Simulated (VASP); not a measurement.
Here is a VASP 6.6.1 calculation.

INCAR

```
SYSTEM = Mg3TiN3
PREC     = Accurate       ! precision mode
ENCUT    = 600            ! plane-wave cutoff, eV
EDIFF    = 1E-6           ! SCF threshold, eV
ISMEAR   = 0              ! smearing method
SIGMA    = 0.1            ! smearing width, eV
LREAL    = .False.        ! projectors in reciprocal space
LASPH    = .True.         ! aspherical terms in the spheres
NELM     = 200            ! most SCF steps
ALGO     = Normal         ! electronic algorithm
ISIF     = 2              ! what is computed and relaxed
LWAVE    = .False.        ! write WAVECAR
LCHARG   = .False.        ! write CHGCAR
ISPIN    = 2              ! spin polarisation
MAGMOM   = 0 0 0 0.15 0 0 0 ! initial moments
LORBIT   = 11             ! projections on sites
LMAXMIX  = 4              ! l up to which the mixer works
GGA      = PE             ! functional
NBANDS   = 30             ! bands
GGA_COMPAT= .False.
```

File KPOINTS:

```
regular mesh
0
Gamma
  4 4 4
  0 0 0
```

File POSCAR:

```
Mg3TiN3
1.0
    4.3065670573      0.0000000000      0.0000000000
    0.0000000000      4.3065670573      0.0000000000
    0.0000000000      0.0000000000      4.3065670573
Mg Ti N
3 1 3
Direct
    0.0000000000      0.5000000000      0.5000000000
    0.5000000000      0.0000000000      0.5000000000
    0.5000000000      0.5000000000      0.0000000000
    0.0000000000      0.0000000000      0.0000000000
    0.5000000000      0.0000000000      0.0000000000
    0.0000000000      0.5000000000      0.0000000000
    0.0000000000      0.0000000000      0.5000000000
```

Potentials or basis: VASP PAW PBE potentials, release 64 (Mg, Ti_sv, N).

The run is started by

```bash
$ cat potpaw_PBE.64/Mg/POTCAR potpaw_PBE.64/Ti_sv/POTCAR potpaw_PBE.64/N/POTCAR > POTCAR
$ mpirun -np 1 vasp_std > vasp.out
```

Estimate the pressure.

-0.6 GPa.

What does it give for the net moment?

-0.02 μB per cell.

Caveat: the k points lie up to 0.36 Å⁻¹ apart.

The PBE single point behind this (7 atoms in its input) took 47 s on one MPI rank of AMD EPYC 9R45 (Zen 5). The host was shared with other jobs.
